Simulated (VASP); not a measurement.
# Zr (P6/mmm) in VASP: notebook

Runs on Zr. Level: PBE. Tasks: relaxation of cell and atoms.

Program: VASP 6.6.1. These are calculated values, not measurements. Logs are shortened: lines on timing, memory, paths and dates and some standing lists are left out, and cuts for length are marked.

### Step 1. The cell of the first run

It takes space group P6/mmm (No. 191, hexagonal). The conventional cell has a = 5.011 Å, b = 5.011 Å, c = 3.129 Å, α = 90.00°, β = 90.00°, γ = 120.00°. Zr (site symmetry 6/mmm) has 14 Zr at 3.13 to 3.29 Å within 4.1 Å. Zr (site symmetry -6m2) has 11 Zr at 2.89 to 3.29 Å within 3.8 Å.

This isn't the form of Zr at room conditions, which is hcp.

### Step 2. Relaxation of cell and atoms, PBE, target pressure 1.8 GPa, at which the enthalpy is minimised

Input file INCAR:

```
  PREC = Accurate
  ENCUT = 600
  EDIFF = 1E-7
  ISMEAR = -1
  SIGMA = 0.05
  LREAL = F
  LASPH = T
  NELM = 100
  ALGO = Normal
  ISIF = 3
  LWAVE = F
  LCHARG = F
  GGA = PE
  IBRION = 2
  NSW = 32
  EDIFFG = -0.005
  PSTRESS = 18.0
```

Input file KPOINTS:

```
regular mesh
0
Gamma
  7 7 10
```

Input file POSCAR:

```
Zr
1.0
    5.0112053440      0.0000000000      0.0000000000
   -2.5056026720      4.3398311314      0.0000000000
    0.0000000000      0.0000000000      3.1292289830
Zr
3
Direct
    0.0000000000      0.0000000000      0.0000000000
    0.3333333333      0.6666666667      0.5000000000
    0.6666666667      0.3333333333      0.5000000000
```

Potentials or basis: VASP PAW PBE potentials, release 64 (Zr_sv).

Started as:

```console
$ cat potpaw_PBE.64/Zr_sv/POTCAR > POTCAR
$ mpirun -np 1 vasp_std > vasp.out
```

OUTCAR:

```text
PREC = Accurate
   ENCUT = 600
   EDIFF = 1E-7
   ISMEAR = -1
   LREAL = F
   LASPH = T
   NELM = 100
   ISIF = 3
   GGA = PE
   IBRION = 2
   NSW = 32
   EDIFFG = -0.005
   PSTRESS = 18.0

 ion  position               nearest neighbor table
   1  0.000  0.000  0.000-   2 3.29   3 3.29   2 3.29   3 3.29   2 3.29   2 3.29   3 3.29   3 3.29
                             3 3.29   3 3.29   2 3.29   2 3.29
   2  0.333  0.667  0.500-   3 2.89   3 2.89   3 2.89   1 3.29   1 3.29   1 3.29   1 3.29   1 3.29
                             1 3.29
   3  0.667  0.333  0.500-   2 2.89   2 2.89   2 2.89   1 3.29   1 3.29   1 3.29   1 3.29   1 3.29
                             1 3.29

  LATTYP: Found a hexagonal cell.
 ALAT       =     5.0112053440
 C/A-ratio  =     0.6244463693

  Lattice vectors:

 A1 = (   5.0112053440,   0.0000000000,   0.0000000000)
 A2 = (  -2.5056026720,   4.3398311314,   0.0000000000)
 A3 = (   0.0000000000,   0.0000000000,   3.1292289830)

Analysis of symmetry for initial positions (statically):
=====================================================================
 Subroutine PRICEL returns:
 Original cell was already a primitive cell.

 Routine SETGRP: Setting up the symmetry group for a
 hexagonal supercell.

 Subroutine GETGRP returns: Found 24 space group operations
 (whereof 24 operations were pure point group operations)
 out of a pool of 24 trial point group operations.

The static configuration has the point symmetry D_6h.

Analysis of symmetry for dynamics (positions and initial velocities):
=====================================================================
 Subroutine PRICEL returns:
 Original cell was already a primitive cell.

 Routine SETGRP: Setting up the symmetry group for a
 hexagonal supercell.

 Subroutine GETGRP returns: Found 24 space group operations
 (whereof 24 operations were pure point group operations)
 out of a pool of 24 trial point group operations.

The dynamic configuration has the point symmetry D_6h.

 Subroutine INISYM returns: Found 24 space group operations
 (whereof 24 operations are pure point group operations),
 and found     1 'primitive' translations

----------------------------------------------------------------------------------------

                                     Primitive cell

  volume of cell :      68.0538

  direct lattice vectors                    reciprocal lattice vectors
     5.011205344  0.000000000  0.000000000     0.199552788  0.115211856  0.000000000
[... 93 lines left out ...]
   NFREE  =      1    steps in history (QN), initial steepest desc. (CG)
   ISIF   =      3    stress and relaxation
   ISYM   =      2    0-nonsym 1-usesym 2-fastsym
   POTIM  = 0.5000    time-step for ionic-motion
   TEBEG  =    0.0;   TEEND  =   0.0 temperature during run
   PSTRESS=   18.0 pullay stress
   NELECT =      36.0000    total number of electrons
   NUPDOWN=      -1.0000    fix difference up-down
   EMIN   =  10.00;   EMAX   =-10.00  energy-range for DOS
   EFERMI =   0.00;   METHOD = LEGACY
   ISMEAR =    -1;   SIGMA  =   0.05  broadening in eV -4-tet -1-fermi 0-gaus
   EFERMI_NEDOS =   21; number of points for ismear=-14 and -15
   IALGO  =     38    algorithm
   IMIX   =      4    mixing-type and parameters
     AMIX     =   0.40;   BMIX     =  1.00
     AMIX_MAG =   1.60;   BMIX_MAG =  1.00
  volume/ion in A,a.u.               =      22.68       153.08
  Fermi-wavevector in a.u.,A,eV,Ry     =   1.324011  2.502018 23.851077  1.753005
  Thomas-Fermi vector in A             =   2.453577
   LORBIT       =      0    0 simple, 1 ext, 2 COOP (PROOUT), +10 PAW based schemes
   GGA     = PE    functional components
   LHFCALC =     F    Hartree Fock is set to
   AEXX    =    0.0000 exact exchange contribution
   IVDW    =     0    specifies the selected vdW correction
   LEPSILON=     F    determine dielectric tensor
   LRPA    =     F    only Hartree local field effects (RPA)
 conjugate gradient relaxation of ions
 non-spin polarized calculation
  energy-cutoff  :      600.00
  volume of cell :       68.05
 maximum number of plane-waves:      2292
   NGX = 21   NGY = 21   NGZ = 13

--------------------------------------- Ionic step        1  -------------------------------------------

 number of electron      36.0000000 magnetization

 Free energy of the ion-electron system (eV)
  ---------------------------------------------------
  ext. energy  EPLUGINS =         0.00000000
  ---------------------------------------------------
  free energy    TOTEN  =       -25.56949207 eV

  energy without entropy =      -25.54862540  energy(sigma->0) =      -25.55905874

------------------------ aborting loop because EDIFF is reached ----------------------------------------

  FORCE on cell =-STRESS in cart. coord.  units (eV):
  Direction    XX          YY          ZZ          XY          YZ          ZX
  --------------------------------------------------------------------------------------
  -------------------------------------------------------------------------------------
  Total        0.7854824      0.7854824      0.7754929      0.0000000      0.0000000      0.0000000
  in kB       18.4924594     18.4924594     18.2572790      0.0000000      0.0000000      0.0000000
  external PRESSURE =       0.4140660 kB  Pullay stress =      18.0000000 kB
[... 65 lines left out ...]
--------------------------------------- Ionic step        3  -------------------------------------------

 number of electron      36.0000000 magnetization

 Free energy of the ion-electron system (eV)
  ---------------------------------------------------
  ext. energy  EPLUGINS =         0.00000000
  ---------------------------------------------------
  free energy    TOTEN  =       -25.56978526 eV

  energy without entropy =      -25.54890122  energy(sigma->0) =      -25.55934324

 E-fermi :   9.1632     XC(G=0): -11.1971

 val. band max:        9.1334300905   @ k =   0.2857   0.2857   0.0000
 cond. band min:       9.2054487480   @ k =   0.2857   0.2857   0.3000
 fundamental gap:      0.0720186574
 Fermi energy:         9.1632031212

 k-point     1 :       0.0000    0.0000    0.0000
  band No.  band energies     occupation
      1     -39.6785      2.00000
      2     -39.4145      2.00000
      3     -39.2117      2.00000
      4     -17.8363      2.00000
      5     -17.8363      2.00000
      6     -17.8238      2.00000
[... 589 lines left out ...]
     21       9.9561      0.00000
     22      10.3116      0.00000

 [... further k-points ...]

------------------------ aborting loop because EDIFF is reached ----------------------------------------

  FORCE on cell =-STRESS in cart. coord.  units (eV):
  Direction    XX          YY          ZZ          XY          YZ          ZX
  --------------------------------------------------------------------------------------
  -------------------------------------------------------------------------------------
  Total        0.7670526      0.7670526      0.7628108      0.0000000      0.0000000      0.0000000
  in kB       18.0517234     18.0517234     17.9518987      0.0000000      0.0000000      0.0000000
  external PRESSURE =       0.0184485 kB  Pullay stress =      18.0000000 kB
[... 22 lines left out ...]
  energy  without entropy=      -25.5489012242  energy(sigma->0) =      -25.55934324

  enthalpy is  TOTEN    =       -24.8049305229 eV   P V=        0.7648547337

 reached required accuracy - stopping structural energy minimisation
```

OSZICAR:

```text
N       E                     dE             d eps       ncg     rms          rms(c)
DAV:   1     0.408310306071E+03    0.40831E+03   -0.21592E+04  2112   0.183E+03
DAV:   2     0.320903722116E+01   -0.40510E+03   -0.39987E+03  2450   0.489E+02
DAV:   3    -0.250714496215E+02   -0.28280E+02   -0.27783E+02  3926   0.957E+01
[... 27 lines left out ...]
DAV:   4    -0.255697813929E+02   -0.29259E-05   -0.84815E-06  2890   0.151E-02    0.696E-03
DAV:   5    -0.255697825287E+02   -0.11359E-05   -0.12731E-06  2526   0.675E-03    0.481E-03
DAV:   6    -0.255697849218E+02   -0.23931E-05   -0.27103E-06  3272   0.833E-03    0.202E-03
DAV:   7    -0.255697851711E+02   -0.24929E-06   -0.11737E-07  1514   0.251E-03    0.649E-04
DAV:   8    -0.255697852566E+02   -0.85503E-07   -0.17620E-08  1206   0.116E-03
   3 F= -.24804931E+02 E0= -.24794489E+02  d E =-.324999E-05
```

Run time: 3.4 min. Hardware: 1 thread of Oxide Virtual Turin-like, shared host; peak memory 0.21 GiB.

Results:

* Free energy: -25.5698 eV
* Relaxed volume: 22.69 Å³/atom
* Relaxed cell: a = 5.012 Å, b = 5.012 Å, c = 3.129 Å, α = 90.00°, β = 90.00°, γ = 120.00°
* Space group after relaxing (to 0.1 Å): P6/mmm (No. 191)
* Energy change on relaxing (the run minimises the enthalpy): -0.1 meV/atom
* Ionic steps: 3
* Pressure after relaxing: 1.8 GPa
* Band gap on the k mesh: zero (bands 18 and 19 overlap by 0.48 eV)

Step by step:
| step | energy change (eV) | largest force (eV/Å) | pressure (GPa) | volume (Å³) |
| --- | --- | --- | --- | --- |
| 1 | 0.0000 | 0.0000 | 1.84 | 68.05 |
| 2 | -0.0006 | 0.0000 | 1.75 | 68.11 |
| 3 | -0.0003 | 0.0000 | 1.80 | 68.08 |

Final structure:
```
Zr
1.0
     5.01196    0.00000    0.00000
    -2.50598    4.34048    0.00000
     0.00000    0.00000    3.12947
Zr
3
Direct
  0.00000 0.00000 0.00000
  0.33333 0.66667 0.50000
  0.66667 0.33333 0.50000
```

Caveat: the cell is relaxed towards a set pressure, so the run minimises the enthalpy, not the energy.

### Step 3. Relaxation of cell and atoms, PBE, target pressure 1.8 GPa, at which the enthalpy is minimised

This run uses another cell than the first one, of 22.97 Å³/atom.

Input file INCAR:

```
  PREC = Accurate
  ENCUT = 600
  EDIFF = 1E-7
  ISMEAR = -1
  SIGMA = 0.05
  LREAL = False
  LASPH = True
  NELM = 60
  ALGO = Normal
  ISIF = 3
  LWAVE = False
  LCHARG = False
  GGA = PE
  IBRION = 2
  NSW = 60
  EDIFFG = -0.005
  PSTRESS = 18.0
```

Input file KPOINTS:

```
Automatic mesh
0
Gamma
  7 7 10
```

Input file POSCAR:

```
Zr
1.0
    5.0442685241      0.0000000000      0.0000000000
   -2.5221342621      4.3684646854      0.0000000000
    0.0000000000      0.0000000000      3.1274464850
Zr
3
Direct
    0.0000000000      0.0000000000      0.0000000000
    0.3333333333      0.6666666667      0.5000000000
    0.6666666667      0.3333333333      0.5000000000
```

Potentials or basis: VASP PAW PBE potentials, release 64 (Zr_sv).

Started as:

```console
$ cat potpaw_PBE.64/Zr_sv/POTCAR > POTCAR
$ mpirun -np 1 vasp_std > vasp.out
```

OUTCAR:

```text
PREC = Accurate
   ENCUT = 600
   EDIFF = 1E-7
   ISMEAR = -1
   LREAL = False
   LASPH = True
   NELM = 60
   ISIF = 3
   GGA = PE
   IBRION = 2
   NSW = 60
   EDIFFG = -0.005
   PSTRESS = 18.0

 ion  position               nearest neighbor table
   1  0.000  0.000  0.000-   2 3.31   3 3.31   2 3.31   3 3.31   3 3.31   3 3.31   2 3.31   2 3.31
                             3 3.31   3 3.31   2 3.31   2 3.31
   2  0.333  0.667  0.500-   3 2.91   3 2.91   3 2.91   1 3.31   1 3.31   1 3.31   1 3.31   1 3.31
                             1 3.31
   3  0.667  0.333  0.500-   2 2.91   2 2.91   2 2.91   1 3.31   1 3.31   1 3.31   1 3.31   1 3.31
                             1 3.31

  LATTYP: Found a hexagonal cell.
 ALAT       =     5.0442685241
 C/A-ratio  =     0.6200000000

  Lattice vectors:

 A1 = (   5.0442685241,   0.0000000000,   0.0000000000)
 A2 = (  -2.5221342621,   4.3684646854,   0.0000000000)
 A3 = (   0.0000000000,   0.0000000000,   3.1274464850)

Analysis of symmetry for initial positions (statically):
=====================================================================
 Subroutine PRICEL returns:
[... 176 lines left out ...]

  FORCE on cell =-STRESS in cart. coord.  units (eV):
  Direction    XX          YY          ZZ          XY          YZ          ZX
  --------------------------------------------------------------------------------------
  -------------------------------------------------------------------------------------
  Total        0.1031214      0.1031214      0.5720022     -0.0000000     -0.0000000      0.0000000
  in kB        2.3974110      2.3974110     13.2981551     -0.0000000     -0.0000000      0.0000000
  external PRESSURE =     -11.9690076 kB  Pullay stress =      18.0000000 kB
[... 143 lines left out ...]
--------------------------------------- Ionic step        5  -------------------------------------------

 number of electron      36.0000000 magnetization

 Free energy of the ion-electron system (eV)
  ---------------------------------------------------
  ext. energy  EPLUGINS =         0.00000000
  ---------------------------------------------------
  free energy    TOTEN  =       -25.57011638 eV

  energy without entropy =      -25.54922380  energy(sigma->0) =      -25.55967009

 E-fermi :   9.1626     XC(G=0): -11.1969

 val. band max:        9.1326422632   @ k =   0.2857   0.2857   0.0000
 cond. band min:       9.2048663418   @ k =   0.2857   0.2857   0.3000
 fundamental gap:      0.0722240786
 Fermi energy:         9.1626061090

 k-point     1 :       0.0000    0.0000    0.0000
  band No.  band energies     occupation
      1     -39.6791      2.00000
      2     -39.4151      2.00000
      3     -39.2124      2.00000
      4     -17.8368      2.00000
      5     -17.8368      2.00000
      6     -17.8243      2.00000
[... 589 lines left out ...]
     21       9.9554      0.00000
     22      10.3111      0.00000

 [... further k-points ...]

------------------------ aborting loop because EDIFF is reached ----------------------------------------

  FORCE on cell =-STRESS in cart. coord.  units (eV):
  Direction    XX          YY          ZZ          XY          YZ          ZX
  --------------------------------------------------------------------------------------
  -------------------------------------------------------------------------------------
  Total        0.7652205      0.7652205      0.7651295     -0.0000000     -0.0000000      0.0000000
  in kB       18.0078136     18.0078136     18.0056719     -0.0000000     -0.0000000      0.0000000
  external PRESSURE =       0.0070997 kB  Pullay stress =      18.0000000 kB
[... 22 lines left out ...]
  energy  without entropy=      -25.5492238048  energy(sigma->0) =      -25.55967009

  enthalpy is  TOTEN    =       -24.8052278826 eV   P V=        0.7648884956

 reached required accuracy - stopping structural energy minimisation
```

OSZICAR:

```text
N       E                     dE             d eps       ncg     rms          rms(c)
DAV:   1     0.405078286999E+03    0.40508E+03   -0.21436E+04  2112   0.182E+03
[... 53 lines left out ...]
DAV:   1    -0.255701368510E+02    0.49795E-04   -0.11502E-03  2124   0.281E-01    0.277E-02
DAV:   2    -0.255701206442E+02    0.16207E-04   -0.48799E-05  2674   0.491E-02    0.126E-02
DAV:   3    -0.255701165669E+02    0.40773E-05   -0.20902E-05  2844   0.324E-02    0.630E-03
DAV:   4    -0.255701155925E+02    0.97432E-06   -0.74758E-06  3174   0.183E-02    0.371E-03
DAV:   5    -0.255701159720E+02   -0.37950E-06   -0.31084E-07  2062   0.389E-03    0.180E-03
DAV:   6    -0.255701163491E+02   -0.37708E-06   -0.50671E-08  1178   0.197E-03    0.237E-04
DAV:   7    -0.255701163782E+02   -0.29093E-07   -0.14404E-08  1164   0.927E-04
   5 F= -.24805228E+02 E0= -.24794782E+02  d E =-.230981E-03
```

It took 6.3 min on 1 thread of Oxide Virtual Turin-like, shared host; peak memory 0.21 GiB.

Results:

```yaml
Free_energy: -25.5701 eV
Relaxed_volume: 22.69 Å³/atom
Relaxed_cell: a = 5.012 Å, b = 5.012 Å, c = 3.129 Å, α = 90.00°, β = 90.00°, γ = 120.00°
Space_group_after_relaxing_to_0.1_Å: P6/mmm (No. 191)
Energy_change_on_relaxing_the_run_minimises_the_enthalpy: +1.7 meV/atom
Ionic_steps: 5
Pressure_after_relaxing: 1.8 GPa
Band_gap_on_the_k_mesh: zero (bands 18 and 19 overlap by 0.48 eV)
```

Step by step:
```tsv
step	energy change (eV)	largest force (eV/Å)	pressure (GPa)	volume (Å³)
1	0.0000	0.0000	0.60	68.92
2	0.0184	0.0000	3.13	67.22
3	0.0060	0.0000	1.90	68.02
4	0.0050	0.0000	1.79	68.09
5	0.0051	0.0000	1.80	68.08
```

Final structure:
```cif
data_structure
_symmetry_space_group_name_H-M 'P 1'
_symmetry_Int_Tables_number 1
_cell_length_a 5.0122
_cell_length_b 5.0122
_cell_length_c 3.1293
_cell_angle_alpha 90.000
_cell_angle_beta 90.000
_cell_angle_gamma 120.000
_cell_volume 68.08
loop_
_atom_site_label
_atom_site_type_symbol
_atom_site_fract_x
_atom_site_fract_y
_atom_site_fract_z
_atom_site_occupancy
Zr1 Zr 0.00000 0.00000 0.00000 1
Zr2 Zr 0.33333 0.66667 0.50000 1
Zr3 Zr 0.66667 0.33333 0.50000 1
```

Caveat: the cell is relaxed towards a set pressure, so the run minimises the enthalpy, not the energy.

The gap in the log of VASP goes by the Fermi energy; the results here count the filled bands.